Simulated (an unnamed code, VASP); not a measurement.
## Two plane-wave programs on Hf3TiO3

The input POSCAR:

```
Hf3TiO3
1.0
    4.4814347202      0.0000000000      0.0000000000
    0.0000000000      4.4814347202      0.0000000000
    0.0000000000      0.0000000000      4.4814347202
Hf Ti O
3 1 3
Direct
    0.0000000000      0.5000000000      0.5000000000
    0.5000000000      0.0000000000      0.5000000000
    0.5000000000      0.5000000000      0.0000000000
    0.0000000000      0.0000000000      0.0000000000
    0.5000000000      0.0000000000      0.0000000000
    0.0000000000      0.5000000000      0.0000000000
    0.0000000000      0.0000000000      0.5000000000
```

The input INCAR.step1:

```
SYSTEM = Hf3TiO3
  PREC = Accurate
  ENCUT = 660
  ISMEAR = 0
  SIGMA = 0.1
  LREAL = .FALSE.
  LASPH = .TRUE.
  NELM = 120
  NBANDS = 39
  GGA = PE
  ALGO = Normal
  EDIFF = 1E-5
  LWAVE = .TRUE.
  LCHARG = .FALSE.
  GGA_COMPAT = .FALSE.
```

The input INCAR.step2:

```
SYSTEM = Hf3TiO3
  PREC = Accurate
  ENCUT = 660
  EDIFF = 1E-6
  ISMEAR = 0
  SIGMA = 0.1
  LREAL = .FALSE.
  LASPH = .TRUE.
  NELM = 120
  ALGO = Normal
  ISIF = 2
  LWAVE = .FALSE.
  LCHARG = .FALSE.
  METAGGA = R2SCAN
  LMIXTAU = .TRUE.
  NBANDS = 39
  ISTART = 1
  GGA_COMPAT = .FALSE.
```

The input KPOINTS:

```
regular mesh
0
G
  8 8 8
  0 0 0
```

Input for the unnamed code:

```yaml
crystal:
  lattice:
    - [4.4814347202, 0.0, 0.0]
    - [0.0, 4.4814347202, 0.0]
    - [0.0, 0.0, 4.4814347202]
  atoms:
    - { symbol: Hf, position: [0.0, 0.5, 0.5] }
    - { symbol: Hf, position: [0.5, 0.0, 0.5] }
    - { symbol: Hf, position: [0.5, 0.5, 0.0] }
    - { symbol: Ti, position: [0.0, 0.0, 0.0] }
    - { symbol: O, position: [0.5, 0.0, 0.0] }
    - { symbol: O, position: [0.0, 0.5, 0.0] }
    - { symbol: O, position: [0.0, 0.0, 0.5] }
basis:
  ecutwfc: 500
kpoints:
  mp_grid: { grid: [8, 8, 8] }
hamiltonian:
  xc: r2scan
scf:
  occupations: { method: gaussian, width: 0.1 }
output:
  forces: true
  stress: true
  eigenvalues: true
```

Alike in both runs: task single point; functional r2SCAN; k mesh 8 × 8 × 8; occupations gaussian, width 0.1 eV; no spin polarisation.

```csv
,VASP,unnamed code
version,VASP 6.6.1,unnamed code
potentials or method,"VASP PAW PBE potentials, release 64 (Hf_pv, Ti_sv, O)","scalar-relativistic, plane waves, PAW"
plane-wave cutoff (eV),660,500
valence electrons in the cell,60,108
```

```csv
,VASP,unnamed code,unnamed code less VASP
gap on the k mesh at the Fermi level (eV),none,none,-
pressure (GPa),-5.8,-4.1,+1.80
```

VASP's potentials were made for PBE, not for r2SCAN. A gap of «none» marks a metal or a gap that the smearing closes. With one functional, cell and mesh, what is left measures potentials, basis and numerics. VASP's potentials hold 60 valence electrons a cell and the unnamed code's 108, so a difference there can come from the potentials and not from the codes.

Spin-orbit coupling is off throughout.

How long it took:

|  | unnamed code | VASP |
| --- | --- | --- |
| wall time | 55 s | not given |
| run on | 1 thread | 1 core |
| processor | Intel Xeon at 2.5 GHz (Skylake/Cascade Lake) | AMD EPYC 9755 |
| launch command | `dft run input.yaml --threads 1 --pin off --max-ram 2560MiB --backend cpu --events-out ev --progress --plain --runs-dir out` | `mpirun -np 1 vasp_std > vasp.out` |

Each run was timed once on a host shared with other jobs, which can slow it. A time includes anything else that the run computed. The unnamed code was a development build.
